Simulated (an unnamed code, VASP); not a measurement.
**Hf5S3 in VASP and in the unnamed code**

```
Hf S
1.0
    -3.35141    3.35141    6.21917
     3.35141   -3.35141    6.21917
     3.35141    3.35141   -6.21917
Hf S
10 6
Direct
  0.00000 0.00000 0.00000
  0.50000 0.50000 0.00000
  0.99516 0.80794 0.50000
  0.30794 0.49516 0.50000
  0.80794 0.30794 0.81278
  0.50484 0.00484 0.81278
  0.00484 0.19206 0.50000
  0.49516 0.99516 0.18722
  0.69206 0.50484 0.50000
  0.19206 0.69206 0.18722
  0.34922 0.15078 0.50000
  0.65078 0.84922 0.50000
  0.84922 0.34922 0.19843
  0.15078 0.65078 0.80157
  0.75000 0.75000 0.00000
  0.25000 0.25000 0.00000
```

Alike in both runs: functional PBE; k mesh 3 × 3 × 3; occupations gaussian, width 0.2 eV; no spin polarisation.

The unnamed code relaxed the structure, and its values are those at the end. VASP's run is a single point on that final structure, the one shown.

```csv
,VASP,unnamed code
version,VASP 6.6.1,unnamed code
potentials or method,"VASP PAW PBE potentials, release 64 (Hf_pv, S)","scalar-relativistic, plane waves, PAW"
plane-wave cutoff (eV),520,420
valence electrons in the cell,136,296
```

|  | VASP | unnamed code | unnamed code less VASP |
| --- | --- | --- | --- |
| gap on the k mesh at the Fermi level (eV) | none | none | - |
| pressure (GPa) | -0.8 | -0.1 | +0.71 |
| rms of the force components (eV/Å) | 0.013 | 0.009 | -0.0041 |

A gap of «none» marks a metal or a gap that the smearing closes. VASP's potentials hold 136 valence electrons a cell and the unnamed code's 296, so a difference there can come from the potentials and not from the codes.

The k mesh is coarse, so the values compare programs but aren't converged. Spin-orbit coupling is off throughout.

Cost of the runs:

|  | VASP | unnamed code |
| --- | --- | --- |
| wall time | not given | 5.0 min |
| run on | 1 core | 1 thread |
| processor | Intel Xeon Platinum 8488C (Sapphire Rapids) | Intel Xeon at 2.5 GHz (Skylake/Cascade Lake) |
| launch command | `mpirun -np 1 vasp_std > vasp.out` | `dft run input.yaml --threads 1 --pin off --max-ram 2560MiB --backend cpu --events-out ev --progress --plain --runs-dir out` |

Each run was timed once on a shared host, so it is rough. The unnamed code's time covers its whole relaxation, of 6 steps. The unnamed code was a development build.
